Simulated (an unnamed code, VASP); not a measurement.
**CoPtO2 in VASP and in the unnamed code**

```xyz
12
Lattice="2.8548 0.0000 0.0000 -1.4274 2.4723 0.0000 0.7153 0.0000 17.8833" Properties=species:S:1:pos:R:3 pbc="T T T"
Co    2.0235    0.8241   14.9027
Co    0.1192    1.6482    2.9805
Co    0.3577    0.0000    8.9416
Pt    0.0000    0.0000    0.0000
Pt    1.6658    0.8241    5.9611
Pt    0.4769    1.6482   11.9222
O     0.6085   -0.0001   15.8736
O     0.5837    1.6483   13.9318
O     1.5590    0.8240    3.9514
O     0.1068    0.0001    2.0097
O     0.3701    1.6481    9.9125
O     1.7727    0.8242    7.9707
```

Change from the starting cell: shear of c along a, cell held, atoms relaxed: +4.0 %.

Alike in both runs: functional PBE; k mesh 12 × 12 × 2; occupations gaussian, width 0.1 eV; no spin polarisation.

The unnamed code relaxed the structure, and its values are those at the end. VASP's run is a single point on that final structure, the one shown.

|  | VASP | unnamed code |
| --- | --- | --- |
| version | VASP 6.6.1 | unnamed code |
| potentials or method | VASP PAW PBE potentials, release 64 (Co, Pt, O), cutoff 520 eV | scalar-relativistic, plane waves, PAW |
| valence electrons in the cell | 93 | 141 |

VASP gave:

```
gap on the k mesh at the Fermi level (eV) : none
pressure (GPa)                            : 0.4
rms of the force components (eV/Å)        : 0.007
```

Estimate the unnamed code's values.

gap on the k mesh at the Fermi level (eV): none; pressure (GPa): 0.2; rms of the force components (eV/Å): 0.001.

A gap of «none» marks a metal or a gap that the smearing closes. VASP's potentials hold 93 valence electrons a cell and the unnamed code's 141, so a difference there can come from the potentials and not from the codes. The unnamed code's warnings: stress scf threshold loose.

Neither program's run includes spin-orbit coupling.

Cost of the runs:

- unnamed code: 279 s of wall time on 1 thread of an Arm Neoverse V2, started by `dft run input.yaml --threads 1 --pin off --max-ram 2560MiB --backend cpu --events-out ev --progress --plain --runs-dir out`.

Each run was timed once on a shared host, so it is rough. The unnamed code's time covers its whole relaxation, of 4 steps. The unnamed code was a development build.
